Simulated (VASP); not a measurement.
Here is a VASP 6.6.1 calculation.

The input INCAR:

```
SYSTEM = CaF2
PREC = Accurate
ENCUT = 600
EDIFF = 1E-6
ISMEAR = 0
SIGMA = 0.05
LREAL = .False.
LASPH = .True.
NELM = 120
ALGO = Normal
ISIF = 2
LWAVE = .False.
LCHARG = .True.
GGA = PE
LELF = .True.
LVHAR = .True.
NBANDS = 19
GGA_COMPAT = .False.
```

Contents of KPOINTS:

```
Automatic mesh
0
Gamma
  8 8 8
  0 0 0
```

POSCAR

```
CaF2
1.0
    0.0000000000      2.5127500000      2.5127500000
    2.5127500000      0.0000000000      2.5127500000
    2.5127500000      2.5127500000      0.0000000000
Ca F
1 2
Direct
    0.0000000000      0.0000000000      0.0000000000
    0.2500000000      0.2500000000      0.2500000000
    0.7500000000      0.7500000000      0.7500000000
```

Potentials or basis: VASP PAW PBE potentials, release 64 (Ca_sv, F).

Command:

```console
$ cat potpaw_PBE.64/Ca_sv/POTCAR potpaw_PBE.64/F/POTCAR > POTCAR
$ mpirun -np 1 vasp_std > vasp.out
```

Predict the band gap on the k mesh.

8.77 eV, direct.

Estimate the pressure.

41.0 GPa.

Caveat: the cell differs from its parent crystal (strain -0.080 along x and y, -0.080 along z). A k mesh can miss the band edges.

Run time: the PBE single point behind this (3 atoms in its input) took 14 s (wall time) on one MPI rank of Intel Xeon 6455B. The host was shared with other jobs, which can slow a run.
